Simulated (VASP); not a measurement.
Input of a VASP 6.6.1 run:

Contents of INCAR:

```
PREC = Accurate ; ENCUT = 520
EDIFF = 1E-6 ; ISMEAR = -1
SIGMA = 0.02 ; LREAL = F
LASPH = T ; NELM = 60
ALGO = Normal ; ISIF = 2
LWAVE = F ; LCHARG = F
GGA = PE ; NBANDS = 26
```

KPOINTS

```
Automatic mesh
0
Gamma
  6 5 6
```

File POSCAR:

```
ZnSe
1.0
   -2.8663503076      2.8663503076      0.0000000000
    0.0000000000      0.0000000000      5.7327006153
    2.8663503076      2.8663503076      0.0000000000
Zn Se
2 2
Direct
    0.0000000000      0.0000000000      0.0000000000
    0.5000000000      0.5000000000      0.5000000000
    0.0000000000      0.2500000000      0.5000000000
    0.5000000000      0.7500000000      0.0000000000
```

Potentials or basis: VASP PAW PBE potentials, release 64 (Zn, Se).

Command:

```bash
$ cat potpaw_PBE.64/Zn/POTCAR potpaw_PBE.64/Se/POTCAR > POTCAR
$ mpirun -np 1 vasp_std > vasp.out
```

Task: Predict the band gap on the k mesh.

Result: 1.15 eV.

Task: What does it give for the pressure?

Result: 0.2 GPa.

The PBE single point behind this (4 atoms in its input) needed 82 s (wall time) on one MPI rank of Intel Xeon Platinum 8259CL (Skylake/Cascade Lake). The host was shared, so the time is rough.
